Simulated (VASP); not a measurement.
Input of a VASP 6.6.1 run:

Contents of POSCAR:

```
SrCaTe2
1.0
    2.3358632501      1.3486112762      7.6338237051
   -2.3358632501      1.3486112762      7.6338237051
    0.0000000000     -2.6972225525      7.6338237051
Sr Ca Te
1 1 2
Direct
    1.0000000000      0.0000000000      0.0000000000
    0.5000000000      0.5000000000      0.5000000000
    0.2457458690      0.2457458690      0.2457458690
    0.7542541310      0.7542541310      0.7542541310
```

Contents of INCAR.step1:

```
SYSTEM = SrCaTe2
PREC = Accurate ; ENCUT = 520
ISMEAR = 0 ; SIGMA = 0.01
LREAL = .FALSE. ; LASPH = .TRUE.
NELM = 80 ; NBANDS = 24
GGA = PE ; ALGO = Normal
EDIFF = 1E-4 ; LWAVE = .TRUE.
LCHARG = .FALSE.
```

File INCAR.step2:

```
SYSTEM = SrCaTe2
PREC = Accurate ; ENCUT = 520
EDIFF = 1E-6 ; ISMEAR = 0
SIGMA = 0.01 ; LREAL = .FALSE.
LASPH = .TRUE. ; NELM = 80
ALGO = Normal ; ISIF = 2
LWAVE = .FALSE. ; LCHARG = .TRUE.
METAGGA = R2SCAN ; LMIXTAU = .TRUE.
LELF = .TRUE. ; LVHAR = .TRUE.
NBANDS = 24 ; ISTART = 1
```

The input KPOINTS:

```
Automatic mesh
0
G
  6 6 6
  0 0 0
```

Potentials or basis: VASP PAW PBE potentials, release 64 (Sr_sv, Ca_sv, Te).

Command:

```bash
$ cat potpaw_PBE.64/Sr_sv/POTCAR potpaw_PBE.64/Ca_sv/POTCAR potpaw_PBE.64/Te/POTCAR > POTCAR
$ cp INCAR.step1 INCAR
$ mpirun -np 1 vasp_std > vasp.out
$ cp INCAR.step2 INCAR
$ mpirun -np 1 vasp_std > vasp.out
```

(1) What does it give for the pressure?

(2) Predict the band gap on the k mesh.

(3) Estimate the largest force.

## Answers

(1) -0.9 GPa.

(2) 2.10 eV (least direct gap 2.99 eV).

(3) 0.014 eV/Å.

Caveat: the PAW data sets were made with another functional, which shifts forces and pressure a little; spin-orbit coupling is left out, which moves the levels of the heavy elements.

Timing: the r2SCAN single point behind this (4 atoms in its input) took 9.2 min of wall time on one MPI rank of Intel Xeon 6975P-C (Granite Rapids). The host was shared, so the time is rough.
